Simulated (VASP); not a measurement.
# AgCl (Fm-3m) in VASP: a series of runs

AgCl is run at these levels: PBE; tasks: single point.

All numbers are computed with VASP 6.6.1; they aren't measurements. Logs are shortened: lines on timing, memory, paths and dates and some standing lists are left out, and cuts for length are marked.

### 1 The cell of the first run

The structure is cubic, space group Fm-3m (No. 225). Conventional cell: a = 5.390 Å, b = 5.390 Å, c = 5.390 Å, α = 90.00°, β = 90.00°, γ = 90.00°. Within 3.6 Å of Ag (site symmetry m-3m) lie 6 Cl at 2.69 Å. Cl (site symmetry m-3m) has 6 Ag at 2.69 Å within 3.6 Å.

### 2 Single point, PBE

Contents of INCAR:

```
PREC = Accurate
ENCUT = 500
EDIFF = 1E-6
ISMEAR = 0
SIGMA = 0.1
LREAL = F
LASPH = T
NELM = 120
ALGO = Normal
ISIF = 2
LWAVE = F
LCHARG = F
GGA = PE
NBANDS = 16
GGA_COMPAT = F
```

Contents of KPOINTS:

```
regular mesh
0
Gamma
  6 6 6
```

Contents of POSCAR:

```
AgCl
1.0
    0.0000000000      2.6948123922      2.6948123922
    2.6948123922      0.0000000000      2.6948123922
    2.6948123922      2.6948123922      0.0000000000
Ag Cl
1 1
Direct
    0.0000000000      0.0000000000      0.0000000000
    0.5000000000      0.5000000000      0.5000000000
```

Potentials or basis: VASP PAW PBE potentials, release 64 (Ag, Cl).

The run is started by

```console
$ cat potpaw_PBE.64/Ag/POTCAR potpaw_PBE.64/Cl/POTCAR > POTCAR
$ mpirun -np 1 vasp_std > vasp.out
```

OUTCAR:

```text
PREC = Accurate
   ENCUT = 500
   EDIFF = 1E-6
   ISMEAR = 0
   LREAL = F
   LASPH = T
   NELM = 120
   ISIF = 2
   GGA = PE

 ion  position               nearest neighbor table
   1  0.000  0.000  0.000-   2 2.69   2 2.69   2 2.69   2 2.69   2 2.69   2 2.69
   2  0.500  0.500  0.500-   1 2.69   1 2.69   1 2.69   1 2.69   1 2.69   1 2.69

  LATTYP: Found a face centered cubic cell.
 ALAT       =     5.3896247844

  Lattice vectors:

 A1 = (   0.0000000000,   2.6948123922,   2.6948123922)
 A2 = (   2.6948123922,   0.0000000000,   2.6948123922)
 A3 = (   2.6948123922,   2.6948123922,   0.0000000000)

Analysis of symmetry for initial positions (statically):
[... 33 lines left out ...]
                                     Primitive cell

  volume of cell :      39.1395

  direct lattice vectors                    reciprocal lattice vectors
     0.000000000  2.694812392  2.694812392    -0.185541673  0.185541673  0.185541673
     2.694812392  0.000000000  2.694812392     0.185541673 -0.185541673  0.185541673
     2.694812392  2.694812392  0.000000000     0.185541673  0.185541673 -0.185541673

  length of vectors
     3.811040233  3.811040233  3.811040233     0.321367605  0.321367605  0.321367605

  position of ions in fractional coordinates (direct lattice)
     0.000000000  0.000000000  0.000000000
     0.500000000  0.500000000  0.500000000

  ion indices of the primitive-cell ions
   primitive index   ion index
                 1           1
                 2           2

----------------------------------------------------------------------------------------

 KPOINTS: regular mesh

Automatic generation of k-mesh.
 Grid dimensions read from file:
 generate k-points for:    6    6    6

 Generating k-lattice:

  Cartesian coordinates                     Fractional coordinates (reciprocal lattice)
    -0.030923612  0.030923612  0.030923612     0.166666667  0.000000000  0.000000000
     0.030923612 -0.030923612  0.030923612     0.000000000  0.166666667  0.000000000
     0.030923612  0.030923612 -0.030923612     0.000000000  0.000000000  0.166666667

  Length of vectors
     0.053561267  0.053561267  0.053561267

  Shift w.r.t. Gamma in fractional coordinates (k-lattice)
     0.000000000  0.000000000  0.000000000

[... 33 lines left out ...]
   ISTART =      0    job   : 0-new  1-cont  2-samecut
   ICHARG =      2    charge: 1-file 2-atom 10-const
   ISPIN  =      1    spin polarized calculation?
   LNONCOLLINEAR =      F non collinear calculations
   LSORBIT =      F    spin-orbit coupling
   LASPH  =      T    aspherical Exc in radial PAW
   ENCUT  =  500.0 eV  36.75 Ry    6.06 a.u.   6.95  6.95  6.95*2*pi/ulx,y,z
   NELM   =    120;   NELMIN=  2; NELMDL= -5     # of ELM steps
   EDIFF  = 0.1E-05   stopping-criterion for ELM
   LREAL  =      F    real-space projection
   EDIFFG = 0.1E-04   stopping-criterion for IOM
   NSW    =      0    number of steps for IOM
   IBRION =     -1    ionic relax: 0-MD 1-quasi-New 2-CG
   NFREE  =      0    steps in history (QN), initial steepest desc. (CG)
   ISIF   =      2    stress and relaxation
   ISYM   =      2    0-nonsym 1-usesym 2-fastsym
   POTIM  = 0.5000    time-step for ionic-motion
   TEBEG  =    0.0;   TEEND  =   0.0 temperature during run
   PSTRESS=    0.0 pullay stress
   NELECT =      18.0000    total number of electrons
   NUPDOWN=      -1.0000    fix difference up-down
   EMIN   =  10.00;   EMAX   =-10.00  energy-range for DOS
   EFERMI =   0.00;   METHOD = LEGACY
   ISMEAR =     0;   SIGMA  =   0.10  broadening in eV -4-tet -1-fermi 0-gaus
   EFERMI_NEDOS =   21; number of points for ismear=-14 and -15
   IALGO  =     38    algorithm
   IMIX   =      4    mixing-type and parameters
     AMIX     =   0.40;   BMIX     =  1.00
     AMIX_MAG =   1.60;   BMIX_MAG =  1.00
  volume/ion in A,a.u.               =      19.57       132.06
  Fermi-wavevector in a.u.,A,eV,Ry     =   1.263651  2.387954 21.725970  1.596814
  Thomas-Fermi vector in A             =   2.396997
   LORBIT       =      0    0 simple, 1 ext, 2 COOP (PROOUT), +10 PAW based schemes
   GGA     = PE    functional components
   LHFCALC =     F    Hartree Fock is set to
   AEXX    =    0.0000 exact exchange contribution
   IVDW    =     0    specifies the selected vdW correction
   LEPSILON=     F    determine dielectric tensor
   LRPA    =     F    only Hartree local field effects (RPA)
 non-spin polarized calculation
 Gauss-broadening in eV      SIGMA  =   0.10
  energy-cutoff  :      500.00
  volume of cell :       39.14
 maximum number of plane-waves:      1018
   NGX = 13   NGY = 13   NGZ = 13

 number of electron      18.0000008 magnetization

 Free energy of the ion-electron system (eV)
  ---------------------------------------------------
  ext. energy  EPLUGINS =         0.00000000
  ---------------------------------------------------
  free energy    TOTEN  =        -5.30602640 eV

  energy without entropy =       -5.30602640  energy(sigma->0) =       -5.30602640

 E-fermi :   5.4301     XC(G=0): -10.4226

 val. band max:        4.9623864757   @ k =   0.5000   0.0000   0.0000
 cond. band min:       5.8665532860   @ k =   0.0000   0.0000   0.0000
 fundamental gap:      0.9041668103
 Fermi energy:         5.4301090683

 k-point     1 :       0.0000    0.0000    0.0000
  band No.  band energies     occupation
      1     -10.7975      2.00000
      2       2.1415      2.00000
      3       2.1415      2.00000
      4       2.1415      2.00000
      5       2.1880      2.00000
      6       2.1880      2.00000
[... 281 lines left out ...]
      3       0.3737      2.00000
      4       0.6703      2.00000
      5       2.4523      2.00000
      6       2.7415      2.00000
[... 8 lines left out ...]
     15      19.4439      0.00000
     16      20.1105      0.00000

------------------------ aborting loop because EDIFF is reached ----------------------------------------

  FORCE on cell =-STRESS in cart. coord.  units (eV):
  Direction    XX          YY          ZZ          XY          YZ          ZX
  --------------------------------------------------------------------------------------
  -------------------------------------------------------------------------------------
  Total        1.6674926      1.6674926      1.6674926     -0.0000000      0.0000000     -0.0000000
  in kB       68.2588370     68.2588370     68.2588370     -0.0000000      0.0000000     -0.0000000
  external PRESSURE =      68.2588370 kB  Pullay stress =       0.0000000 kB

 VOLUME and BASIS-vectors are now :
 -----------------------------------------------------------------------------
  energy-cutoff  :      500.00
  volume of cell :       39.14
      direct lattice vectors                 reciprocal lattice vectors
     0.000000000  2.694812392  2.694812392    -0.185541673  0.185541673  0.185541673
     2.694812392  0.000000000  2.694812392     0.185541673 -0.185541673  0.185541673
     2.694812392  2.694812392  0.000000000     0.185541673  0.185541673 -0.185541673

 POSITION                                       TOTAL-FORCE (eV/Angst)
 -----------------------------------------------------------------------------------
      0.00000      0.00000      0.00000        -0.000000      0.000000     -0.000000
      2.69481      2.69481      2.69481         0.000000     -0.000000      0.000000
 -----------------------------------------------------------------------------------
    total drift:                                0.000000      0.000000      0.000000

  FREE ENERGIE OF THE ION-ELECTRON SYSTEM (eV)
  ---------------------------------------------------
  free  energy   TOTEN  =        -5.3060264010 eV

  energy  without entropy=       -5.3060264010  energy(sigma->0) =       -5.30602640
```

OSZICAR:

```text
N       E                     dE             d eps       ncg     rms          rms(c)
DAV:   1     0.959764262000E+02    0.95976E+02   -0.86892E+03   520   0.100E+03
DAV:   2    -0.206668546532E+01   -0.98043E+02   -0.91001E+02   664   0.219E+02
DAV:   3    -0.545687187877E+01   -0.33902E+01   -0.33841E+01   616   0.429E+01
DAV:   4    -0.547815581476E+01   -0.21284E-01   -0.21283E-01   672   0.371E+00
DAV:   5    -0.547842802391E+01   -0.27221E-03   -0.27221E-03   600   0.407E-01    0.784E+00
DAV:   6    -0.531112644140E+01    0.16730E+00   -0.23470E-01   632   0.647E+00    0.504E+00
DAV:   7    -0.530677103702E+01    0.43554E-02   -0.96783E-02   600   0.206E+00    0.217E+00
DAV:   8    -0.530593007551E+01    0.84096E-03   -0.40051E-03   600   0.664E-01    0.320E-01
DAV:   9    -0.530597494326E+01   -0.44868E-04   -0.56752E-04   584   0.254E-01    0.315E-02
DAV:  10    -0.530602246741E+01   -0.47524E-04   -0.51944E-05   624   0.673E-02    0.222E-02
DAV:  11    -0.530602631658E+01   -0.38492E-05   -0.49652E-06   608   0.170E-02    0.651E-03
DAV:  12    -0.530602640102E+01   -0.84443E-07   -0.59764E-07   368   0.524E-03
   1 F= -.53060264E+01 E0= -.53060264E+01  d E =-.205644E-11
```

stdout:

```text
POSCAR found type information on POSCAR AgCl
 POSCAR found :  2 types and       2 ions
 scaLAPACK will be used
 LDA part: xc-table for (Slater+PW92), standard interpolation
 POSCAR, INCAR and KPOINTS ok, starting setup
 FFT: planning ... GRIDC
 FFT: planning ... GRID_SOFT
 FFT: planning ... GRID
 WAVECAR not read
 entering main loop
```

It took 16 s on 1 thread of Intel Xeon 8259CL, shared host; peak memory 0.16 GiB.

Results:

```
Free energy            : -5.3060 eV
Pressure               : 6.8 GPa
Band gap on the k mesh : 0.90 eV, indirect (least direct gap 3.60 eV)
```

A k mesh can miss the band edges. As with any semilocal functional, this PBE gap is likely too small.

### 3 Single point, PBE

This run uses another cell than the first one, of 22.06 Å³/atom, 1.127 times its volume.

Contents of INCAR:

```
PREC     = Accurate       # precision mode
ENCUT    = 500            # plane-wave cutoff, eV
EDIFF    = 1E-6           # SCF threshold, eV
ISMEAR   = 0              # smearing method
SIGMA    = 0.02           # smearing width, eV
LREAL    = False          # projectors in reciprocal space
LASPH    = True           # aspherical terms in the spheres
NELM     = 120            # most SCF steps
ALGO     = Normal         # electronic algorithm
ISIF     = 2              # what is computed and relaxed
LWAVE    = False          # write WAVECAR
LCHARG   = False          # write CHGCAR
GGA      = PE             # functional
NBANDS   = 16             # bands
GGA_COMPAT= False
```

Contents of KPOINTS:

```
Automatic mesh
0
Gamma
  8 8 8
```

Contents of POSCAR:

```
AgCl
1.0
    0.0000000000      2.8045367217      2.8045367217
    2.8045367217      0.0000000000      2.8045367217
    2.8045367217      2.8045367217      0.0000000000
Ag Cl
1 1
Direct
    0.0000000000      0.0000000000      0.0000000000
    0.5000000000      0.5000000000      0.5000000000
```

Potentials or basis: VASP PAW PBE potentials, release 64 (Ag, Cl).

The run is started by

```console
$ cat potpaw_PBE.64/Ag/POTCAR potpaw_PBE.64/Cl/POTCAR > POTCAR
$ mpirun -np 1 vasp_std > vasp.out
```

Wall time 37 s (1 thread of Intel Xeon 8259CL, shared host); peak memory 0.17 GiB.

The run converged. Its results:

- Free energy: -5.4012 eV
- Pressure: -0.1 GPa
- Band gap on the k mesh: 0.92 eV, indirect (least direct gap 3.08 eV)

Levels at points of the mesh, in eV from the valence-band top:
```
           k point  band 6  band 7  band 8  band 9  band 10  band 11  band 12  band 13
(0.00, 0.00, 0.00)   -2.27   -2.18   -2.18   -2.18     0.92    10.87    10.87    10.87
(0.50, 0.00, 0.00)   -1.97   -1.68    0.00    0.00     4.33     6.35     7.73     7.73
(0.50, 0.50, 0.00)   -2.10   -1.86   -1.86   -1.80     2.44     8.07     8.53    11.34
```

A k mesh can miss the band edges. PBE gaps usually lie below the measured ones, often by a third to a half.
